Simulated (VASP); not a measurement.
Input of a VASP 6.6.1 run:

File INCAR:

```
SYSTEM = GeBP2
PREC = Accurate
ENCUT = 600
EDIFF = 1E-6
ISMEAR = 0
SIGMA = 0.1
LREAL = .FALSE.
LASPH = .TRUE.
NELM = 60
ALGO = Normal
ISIF = 3
LWAVE = .FALSE.
LCHARG = .FALSE.
GGA = PE
IBRION = 2
NSW = 100
EDIFFG = -0.01
```

Contents of KPOINTS:

```
regular mesh
0
G
  12 12 4
  0 0 0
```

The input POSCAR:

```
GeBP2
1.0
    3.0505973723      0.0000000000      0.0000000000
   -1.5252986862      2.6418948211      0.0000000000
    0.0000000000      0.0000000000     13.6530232048
Ge B P
2 2 4
Direct
    0.3333333333      0.6666666667      0.7500000000
    0.6666666667      0.3333333333      0.2500000000
    0.0000000000      0.0000000000      0.5000000000
    0.0000000000      0.0000000000      0.0000000000
    0.3333333333      0.6666666667      0.4140000000
    0.6666666667      0.3333333333      0.9140000000
    0.6666666667      0.3333333333      0.5860000000
    0.3333333333      0.6666666667      0.0860000000
```

Potentials or basis: VASP PAW PBE potentials, release 64 (Ge_d, B, P).

Command:

```sh
$ cat potpaw_PBE.64/Ge_d/POTCAR potpaw_PBE.64/B/POTCAR potpaw_PBE.64/P/POTCAR > POTCAR
$ mpirun -np 1 vasp_std > vasp.out
```

**Question.** Estimate the band gap on the k mesh.

**Answer.** Zero (bands 27 and 28 overlap by 3.65 eV).

**Question.** What does it give for the space group after relaxing (to 0.1 Å)?

**Answer.** P6_3/mmc (No. 194).

Final structure:
```yaml
crystal:
  lattice:
    - [3.19241, 0.00000, 0.00000]
    - [-1.59621, 2.76471, 0.00000]
    - [0.00000, 0.00000, 12.23781]
  atoms:
    - { symbol: Ge, position: [0.33333, 0.66667, 0.75000] }
    - { symbol: Ge, position: [0.66667, 0.33333, 0.25000] }
    - { symbol: B, position: [0.00000, 0.00000, 0.50000] }
    - { symbol: B, position: [0.00000, 0.00000, 0.00000] }
    - { symbol: P, position: [0.33333, 0.66667, 0.40582] }
    - { symbol: P, position: [0.66667, 0.33333, 0.90582] }
    - { symbol: P, position: [0.66667, 0.33333, 0.59418] }
    - { symbol: P, position: [0.33333, 0.66667, 0.09418] }
```

Cost: the PBE cell relaxation behind this (8 atoms in its input) took 45 min of wall time on one MPI rank of Intel Xeon Platinum 8375C (Ice Lake). The host was shared, so the time is rough.
